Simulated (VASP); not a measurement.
Here is a VASP 6.6.1 calculation.

The input POSCAR:

```
ZrO2
1.0
    4.7459597251      0.0000000000      0.0000000000
    0.0000000000      4.7459597251      0.0000000000
    0.0000000000      0.0000000000      3.2570304809
Zr O
2 4
Direct
    0.0000000000      0.0000000000      0.0000000000
    0.5000000000      0.5000000000      0.5000000000
    0.6942437747      0.3057562253      0.0000000000
    0.1942437747      0.1942437747      0.5000000000
    0.8057562253      0.8057562253      0.5000000000
    0.3057562253      0.6942437747      0.0000000000
```

Contents of INCAR.step1:

```
SYSTEM = ZrO2
PREC = Accurate
ENCUT = 660
ISMEAR = 0
SIGMA = 0.05
LREAL = .False.
LASPH = .True.
NELM = 120
NBANDS = 33
GGA = PE
ALGO = Normal
EDIFF = 1E-5
LWAVE = .True.
LCHARG = .False.
GGA_COMPAT = .False.
```

File INCAR.step2:

```
SYSTEM = ZrO2
PREC = Accurate
ENCUT = 660
EDIFF = 1E-6
ISMEAR = 0
SIGMA = 0.05
LREAL = .False.
LASPH = .True.
NELM = 120
ALGO = Normal
ISIF = 2
LWAVE = .False.
LCHARG = .False.
METAGGA = R2SCAN
LMIXTAU = .True.
NBANDS = 33
ISTART = 1
GGA_COMPAT = .False.
```

KPOINTS

```
regular mesh
0
Gamma
  6 6 8
  0 0 0
```

Potentials or basis: VASP PAW PBE potentials, release 64 (Zr_sv, O).

Run with:

```bash
$ cat potpaw_PBE.64/Zr_sv/POTCAR potpaw_PBE.64/O/POTCAR > POTCAR
$ cp INCAR.step1 INCAR
$ mpirun -np 1 vasp_std > vasp.out
$ cp INCAR.step2 INCAR
$ mpirun -np 1 vasp_std > vasp.out
```

(1) What does it give for the pressure?

(2) Predict the band gap on the k mesh.

(3) What does it give for the largest force?

Results:

(1) 11.5 GPa.

(2) 4.26 eV.

(3) 0.027 eV/Å.

Caveat: the cell differs from its parent crystal (strain -0.025 along x and y, +0.000 along z); the cell stands under pressure; the PAW data sets were made with another functional, which shifts forces and pressure a little.

The r2SCAN single point behind this (6 atoms in its input) needed 7.6 min of wall time on one MPI rank of virtual AMD Turin. The host was shared with other jobs.
